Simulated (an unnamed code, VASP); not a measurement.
BaRu3: VASP beside the unnamed code

```
CELL_PARAMETERS angstrom
4.15615 0.00000 0.00000
0.00000 4.15615 0.00000
0.00000 0.00000 4.15615
ATOMIC_POSITIONS crystal
Ba 0.00000 0.00000 0.00000
Ru 0.00000 0.50000 0.50000
Ru 0.50000 0.00000 0.50000
Ru 0.50000 0.50000 0.00000
```

Alike in both runs: functional PBE; k mesh 12 × 12 × 12; occupations gaussian, width 0.1 eV; no spin polarisation.

The unnamed code relaxed the structure, and its values are those at the end. VASP's run is a single point on that final structure, the one shown.

|  | VASP | unnamed code |
| --- | --- | --- |
| version | VASP 6.6.1 | unnamed code |
| potentials or method | VASP PAW PBE potentials, release 64 (Ba_sv, Ru_sv) | scalar-relativistic, plane waves, PAW |
| plane-wave cutoff (eV) | 560 | 420 |
| valence electrons in the cell | 58 | 58 |

|  | VASP | unnamed code | unnamed code less VASP |
| --- | --- | --- | --- |
| gap on the k mesh at the Fermi level (eV) | none | none | - |
| pressure (GPa) | 4.1 | 0.0 | -4.08 |

A gap of «none» marks a metal or a gap that the smearing closes. One of these differences is far larger than is usual between the two programs; its cause wasn't traced.

Spin-orbit coupling is off throughout.

How long it took:

- unnamed code: 55 s of wall time on 1 thread of an Arm Neoverse V1, started by `dft run input.yaml --threads 1 --pin off --max-ram 2560MiB --backend cpu --events-out ev --progress --plain --runs-dir out`.

Each run was timed once on a host shared with other jobs, which can slow it. The unnamed code's time covers its whole relaxation, of 4 steps. The unnamed code was a development build.
